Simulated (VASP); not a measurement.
# WS2 (Fm-3m) in VASP: further runs

WS2 is run at these levels: LDA+U; tasks: single point.

All numbers are computed with VASP 6.6.1; they aren't measurements. Logs are shortened: lines on timing, memory, paths and dates and some standing lists are left out, and cuts for length are marked.

**1. The cell of the first run**

The structure is cubic, space group Fm-3m (No. 225). The conventional cell has a = 6.016 Å, b = 6.016 Å, c = 6.016 Å, α = 90.00°, β = 90.00°, γ = 90.00°. W (site symmetry m-3m) has 8 S at 2.60 Å within 3.4 Å. Within 3.4 Å of S (site symmetry -43m) lie 4 W at 2.60 Å and 6 S at 3.01 Å.

**2. Single point, LDA+U, collinear spin**

INCAR reads:

```
PREC     = Accurate       # precision mode
ENCUT    = 500            # plane-wave cutoff, eV
EDIFF    = 1E-6           # SCF threshold, eV
ISMEAR   = 0              # smearing method
SIGMA    = 0.05           # smearing width, eV
LREAL    = F              # projectors in reciprocal space
LASPH    = T              # aspherical terms in the spheres
NELM     = 200            # most SCF steps
ALGO     = Normal         # electronic algorithm
ISIF     = 2              # what is computed and relaxed
LWAVE    = F              # write WAVECAR
LCHARG   = T              # write CHGCAR
ISPIN    = 2              # spin polarisation
MAGMOM   = 1.69 -0.11 -0.11 # initial moments
LORBIT   = 11             # projections on sites
LMAXMIX  = 4              # l up to which the mixer works
LDAU     = T              # DFT+U
LDAUTYPE = 1            
LDAUL    = 2 -1           # shell
LDAUU    = 7 0            # U, eV
LDAUJ    = 0.5 0        
LDAUPRINT= 1            
GGA      = CA             # functional
LELF     = T              # ELF
LVHAR    = T            
NBANDS   = 24             # bands
GGA_COMPAT= F
```

KPOINTS reads:

```
regular mesh
0
Gamma
  6 6 6
```

POSCAR reads:

```
WS2
1.0
    0.0000000000      3.0079352200      3.0079352200
    3.0079352200      0.0000000000      3.0079352200
    3.0079352200      3.0079352200      0.0000000000
W S
1 2
Direct
    0.0000000000      0.0000000000      0.0000000000
    0.2500000000      0.2500000000      0.2500000000
    0.7500000000      0.7500000000      0.7500000000
```

Potentials or basis: VASP PAW LDA potentials, release 64 (W_sv, S).

Started as:

```sh
> cat potpaw_LDA.64/W_sv/POTCAR potpaw_LDA.64/S/POTCAR > POTCAR
> mpirun -np 1 vasp_std > vasp.out
```

OUTCAR:

```text
PREC = Accurate
   ENCUT = 500
   EDIFF = 1E-6
   ISMEAR = 0
   LREAL = F
   LASPH = T
   NELM = 200
   ISIF = 2
   ISPIN = 2
   LORBIT = 11
   GGA = CA

 ion  position               nearest neighbor table
   1  0.000  0.000  0.000-   3 2.60   3 2.60   3 2.60   2 2.60   3 2.60   2 2.60   2 2.60   2 2.60

   2  0.250  0.250  0.250-   1 2.60   1 2.60   1 2.60   1 2.60
   3  0.750  0.750  0.750-   1 2.60   1 2.60   1 2.60   1 2.60

  LATTYP: Found a face centered cubic cell.
 ALAT       =     6.0158704400

  Lattice vectors:

 A1 = (   0.0000000000,   3.0079352200,   3.0079352200)
 A2 = (   3.0079352200,   0.0000000000,   3.0079352200)
 A3 = (   3.0079352200,   3.0079352200,   0.0000000000)

Analysis of symmetry for initial positions (statically):
=====================================================================
 Subroutine PRICEL returns:
 Original cell was already a primitive cell.

 Routine SETGRP: Setting up the symmetry group for a
 face centered cubic supercell.

 Subroutine GETGRP returns: Found 48 space group operations
 (whereof 48 operations were pure point group operations)
 out of a pool of 48 trial point group operations.

The static configuration has the point symmetry O_h .

Analysis of symmetry for dynamics (positions and initial velocities):
=====================================================================
 Subroutine PRICEL returns:
 Original cell was already a primitive cell.

 Routine SETGRP: Setting up the symmetry group for a
 face centered cubic supercell.

 Subroutine GETGRP returns: Found 48 space group operations
 (whereof 48 operations were pure point group operations)
 out of a pool of 48 trial point group operations.

The dynamic configuration has the point symmetry O_h .

Analysis of structural, dynamic, and magnetic symmetry:
=====================================================================
 Subroutine PRICEL returns:
 Original cell was already a primitive cell.

 Routine SETGRP: Setting up the symmetry group for a
 face centered cubic supercell.

 Subroutine GETGRP returns: Found 48 space group operations
 (whereof 48 operations were pure point group operations)
 out of a pool of 48 trial point group operations.

The overall configuration has the point symmetry O_h .

 Subroutine INISYM returns: Found 48 space group operations
 (whereof 48 operations are pure point group operations),
 and found     1 'primitive' translations

----------------------------------------------------------------------------------------

                                     Primitive cell

  volume of cell :      54.4296

  direct lattice vectors                    reciprocal lattice vectors
     0.000000000  3.007935220  3.007935220    -0.166226984  0.166226984  0.166226984
     3.007935220  0.000000000  3.007935220     0.166226984 -0.166226984  0.166226984
     3.007935220  3.007935220  0.000000000     0.166226984  0.166226984 -0.166226984

  length of vectors
     4.253862783  4.253862783  4.253862783     0.287913582  0.287913582  0.287913582

  position of ions in fractional coordinates (direct lattice)
     0.000000000  0.000000000  0.000000000
     0.250000000  0.250000000  0.250000000
     0.750000000  0.750000000  0.750000000

  ion indices of the primitive-cell ions
   primitive index   ion index
                 1           1
                 2           2
                 3           3

----------------------------------------------------------------------------------------

 KPOINTS: regular mesh

Automatic generation of k-mesh.
 Grid dimensions read from file:
[... 67 lines left out ...]
   NELECT =      26.0000    total number of electrons
   NUPDOWN=      -1.0000    fix difference up-down
   EMIN   =  10.00;   EMAX   =-10.00  energy-range for DOS
   EFERMI =   0.00;   METHOD = LEGACY
   ISMEAR =     0;   SIGMA  =   0.05  broadening in eV -4-tet -1-fermi 0-gaus
   EFERMI_NEDOS =   21; number of points for ismear=-14 and -15
   IALGO  =     38    algorithm
   IMIX   =      4    mixing-type and parameters
     AMIX     =   0.40;   BMIX     =  1.00
     AMIX_MAG =   1.60;   BMIX_MAG =  1.00
  volume/ion in A,a.u.               =      18.14       122.44
  Fermi-wavevector in a.u.,A,eV,Ry     =   1.279737  2.418353 22.282634  1.637727
  Thomas-Fermi vector in A             =   2.412205
   LORBIT       =     11    0 simple, 1 ext, 2 COOP (PROOUT), +10 PAW based schemes
 LDA+U is selected, type is set to LDAUTYPE =  1
   angular momentum for each species LDAUL =     2   -1
   U (eV)           for each species LDAUU =   7.0  0.0
   J (eV)           for each species LDAUJ =   0.5  0.0
   GGA     = CA    functional components
   LHFCALC =     F    Hartree Fock is set to
   AEXX    =    0.0000 exact exchange contribution
   IVDW    =     0    specifies the selected vdW correction
   LEPSILON=     F    determine dielectric tensor
   LRPA    =     F    only Hartree local field effects (RPA)
 spin polarized calculation
 Gauss-broadening in eV      SIGMA  =   0.05
  energy-cutoff  :      500.00
  volume of cell :       54.43
 maximum number of plane-waves:      1411
   NGX = 15   NGY = 15   NGZ = 15

atom =   1  type =  1  l = 2

 onsite density matrix

spin component  1

  0.2825  0.0000 -0.0000 -0.0000  0.0000
  0.0000  0.2825  0.0000 -0.0000 -0.0000
 -0.0000  0.0000  0.7728  0.0000 -0.0000
 -0.0000 -0.0000  0.0000  0.2825  0.0000
  0.0000 -0.0000 -0.0000  0.0000  0.7728

spin component  2

  0.2146  0.0000 -0.0000 -0.0000  0.0000
  0.0000  0.2146  0.0000 -0.0000  0.0000
 -0.0000  0.0000  0.0381  0.0000 -0.0000
 -0.0000 -0.0000  0.0000  0.2146 -0.0000
  0.0000  0.0000 -0.0000 -0.0000  0.0381

 occupancies and eigenvectors

  o =  0.0381  v =  0.0000  0.0000  0.0000  0.0000  0.0000  0.0000  0.0000  0.1256  0.0000  0.9921      0.0000  0.0000  0.0000  0.0000  0.0000  0.0000  0.0000  0.0000  0.0000  0.0000
  o =  0.0381  v =  0.0000  0.0000  0.0000  0.0000  0.0000  0.0000  0.0000  0.9921 -0.0000 -0.1256      0.0000  0.0000  0.0000  0.0000  0.0000  0.0000  0.0000  0.0000  0.0000  0.0000
  o =  0.2146  v =  0.0000  0.0000  0.0000  0.0000  0.0000  1.0000  0.0000  0.0000  0.0000  0.0000      0.0000  0.0000  0.0000  0.0000  0.0000  0.0000  0.0000  0.0000  0.0000  0.0000
  o =  0.2146  v =  0.0000  0.0000  0.0000  0.0000  0.0000  0.0000  0.4465  0.0000 -0.8948 -0.0000      0.0000  0.0000  0.0000  0.0000  0.0000  0.0000  0.0000  0.0000  0.0000  0.0000
  o =  0.2146  v =  0.0000  0.0000  0.0000  0.0000  0.0000  0.0000 -0.8948 -0.0000 -0.4465  0.0000      0.0000  0.0000  0.0000  0.0000  0.0000  0.0000  0.0000  0.0000  0.0000  0.0000
  o =  0.2825  v =  1.0000  0.0000  0.0000  0.0000  0.0000  0.0000  0.0000  0.0000  0.0000  0.0000      0.0000  0.0000  0.0000  0.0000  0.0000  0.0000  0.0000  0.0000  0.0000  0.0000
  o =  0.2825  v =  0.0000 -0.9790  0.0000  0.2037 -0.0000  0.0000  0.0000  0.0000  0.0000  0.0000      0.0000  0.0000  0.0000  0.0000  0.0000  0.0000  0.0000  0.0000  0.0000  0.0000
  o =  0.2825  v =  0.0000 -0.2037  0.0000 -0.9790 -0.0000  0.0000  0.0000  0.0000  0.0000  0.0000      0.0000  0.0000  0.0000  0.0000  0.0000  0.0000  0.0000  0.0000  0.0000  0.0000
  o =  0.7728  v =  0.0000  0.0000  0.9939  0.0000 -0.1105  0.0000  0.0000  0.0000  0.0000  0.0000      0.0000  0.0000  0.0000  0.0000  0.0000  0.0000  0.0000  0.0000  0.0000  0.0000
  o =  0.7728  v =  0.0000  0.0000 -0.1105 -0.0000 -0.9939  0.0000  0.0000  0.0000  0.0000  0.0000      0.0000  0.0000  0.0000  0.0000  0.0000  0.0000  0.0000  0.0000  0.0000  0.0000

 number of electron      26.0000001 magnetization       1.9635828

 Free energy of the ion-electron system (eV)
  ---------------------------------------------------
  ext. energy  EPLUGINS =         0.00000000
  ---------------------------------------------------
  free energy    TOTEN  =       -18.10307073 eV

  energy without entropy =      -18.10221792  energy(sigma->0) =      -18.10264433

 E-fermi :   7.8865     XC(G=0): -11.2214

 val. band max:        7.8477617788   @ k =   0.3333   0.3333   0.0000
 cond. band min:       8.0848203346   @ k =   0.5000   0.5000   0.0000
 fundamental gap:      0.2370585558
 Fermi energy:         7.8864906379

 spin component 1

 k-point     1 :       0.0000    0.0000    0.0000
  band No.  band energies     occupation
      1     -67.9708      1.00000
      2     -32.4184      1.00000
      3     -32.4184      1.00000
      4     -32.4184      1.00000
      5      -7.8381      1.00000
      6      -3.3660      1.00000
[... 421 lines left out ...]
     23      18.7834      0.00000
     24      20.0979      0.00000
 Fermi energy:         7.8864906379

 spin component 2

 k-point     1 :       0.0000    0.0000    0.0000
  band No.  band energies     occupation
      1     -67.2392      1.00000
      2     -31.4879      1.00000
      3     -31.4879      1.00000
      4     -31.4879      1.00000
      5      -7.7409      1.00000
      6      -3.3859      1.00000
[... 421 lines left out ...]
     23      19.0257      0.00000
     24      20.7031      0.00000

------------------------ aborting loop because EDIFF is reached ----------------------------------------

  FORCE on cell =-STRESS in cart. coord.  units (eV):
  Direction    XX          YY          ZZ          XY          YZ          ZX
  --------------------------------------------------------------------------------------
  -------------------------------------------------------------------------------------
  Total       -1.1665196     -1.1665196     -1.1665196      0.0000000      0.0000000      0.0000000
  in kB      -34.3373821    -34.3373821    -34.3373821      0.0000000      0.0000000      0.0000000
  external PRESSURE =     -34.3373821 kB  Pullay stress =       0.0000000 kB

 VOLUME and BASIS-vectors are now :
 -----------------------------------------------------------------------------
  energy-cutoff  :      500.00
  volume of cell :       54.43
      direct lattice vectors                 reciprocal lattice vectors
     0.000000000  3.007935220  3.007935220    -0.166226984  0.166226984  0.166226984
     3.007935220  0.000000000  3.007935220     0.166226984 -0.166226984  0.166226984
     3.007935220  3.007935220  0.000000000     0.166226984  0.166226984 -0.166226984

 POSITION                                       TOTAL-FORCE (eV/Angst)
 -----------------------------------------------------------------------------------
      0.00000      0.00000      0.00000        -0.000000      0.000000     -0.000000
      1.50397      1.50397      1.50397         0.000000      0.000000      0.000000
      4.51190      4.51190      4.51190        -0.000000     -0.000000     -0.000000
 -----------------------------------------------------------------------------------
    total drift:                                0.000000     -0.000000      0.000000

  FREE ENERGIE OF THE ION-ELECTRON SYSTEM (eV)
  ---------------------------------------------------
  free  energy   TOTEN  =       -18.1030707287 eV

  energy  without entropy=      -18.1022179218  energy(sigma->0) =      -18.10264433

 total charge

# of ion       s       p       d       tot
------------------------------------------
    1        2.316   6.232   3.071  11.619
    2        1.345   2.386   0.000   3.731
    3        1.345   2.386   0.000   3.731
--------------------------------------------------
tot          5.006  11.003   3.071  19.081

 magnetization (x)

# of ion       s       p       d       tot
------------------------------------------
    1        0.032   0.033   1.657   1.722
    2       -0.004  -0.044   0.000  -0.048
    3       -0.004  -0.044   0.000  -0.048
--------------------------------------------------
tot          0.024  -0.056   1.657   1.626
```

It used 38 s of CPU time on 1 thread of Intel Xeon 8481C, with other jobs on the host.

What came out:

- Free energy: -18.1031 eV
- Pressure: -3.4 GPa
- Band gap on the k mesh: zero (filled and empty bands overlap)
- Net moment: 1.96 μB per cell
- Site moments: W +1.72; S -0.05 μB
- Valence electrons inside the program's atomic spheres: W 11.62; S 3.73

Eigenvalues of the final occupation matrices:
| site | spin | trace | eigenvalues |
| --- | --- | --- | --- |
| site 1 d | 1 | 2.39 | 0.28 0.28 0.28 0.77 0.77 |
| site 1 d | 2 | 0.72 | 0.04 0.04 0.21 0.21 0.21 |

Caveat: the cell stands under tension; spin-orbit coupling is left out, which moves the levels of the heavy elements.

**3. Single point, LDA+U, collinear spin**

INCAR reads:

```
SYSTEM = WS2
PREC = Accurate
ENCUT = 500
EDIFF = 1E-6
ISMEAR = 0
SIGMA = 0.05
LREAL = .FALSE.
LASPH = .TRUE.
NELM = 200
ALGO = Normal
ISIF = 2
LWAVE = .FALSE.
LCHARG = .TRUE.
ISPIN = 2
MAGMOM = 1.69 -0.11 -0.11
LORBIT = 11
NUPDOWN = 2.0
LMAXMIX = 4
LDAU = .TRUE.
LDAUTYPE = 1
LDAUL = 2 -1
LDAUU = 7 0
LDAUJ = 0.5 0
LDAUPRINT = 1
GGA = CA
LELF = .TRUE.
LVHAR = .TRUE.
NBANDS = 24
GGA_COMPAT = .FALSE.
```

KPOINTS reads:

```
regular mesh
0
G
  6 6 6
  0 0 0
```

POSCAR is that of step 2.

Potentials or basis: VASP PAW LDA potentials, release 64 (W_sv, S).

Started as:

```sh
> cat potpaw_LDA.64/W_sv/POTCAR potpaw_LDA.64/S/POTCAR > POTCAR
> mpirun -np 1 vasp_std > vasp.out
```

It took 27 s on 1 thread of Intel Xeon (Emerald Rapids), shared host; peak memory 0.18 GiB.

It converged, with:

* Free energy: -18.1001 eV
* Pressure: -3.4 GPa
* Net moment: 2.00 μB per cell
* Site moments: W +1.72; S -0.04 μB
* Valence electrons inside the program's atomic spheres: W 11.62; S 3.73

Eigenvalues of the final occupation matrices:
```
    site  spin  trace               eigenvalues
site 1 d     1   2.39  0.28 0.28 0.28 0.77 0.77
site 1 d     2   0.72  0.04 0.04 0.22 0.22 0.22
```

Caveat: the cell stands under tension; spin-orbit coupling is left out, which moves the levels of the heavy elements; the total moment is fixed, so each spin has its own Fermi level and the state may be an excited one.

The gap in the log of VASP goes by the Fermi energy; the results here count the filled bands.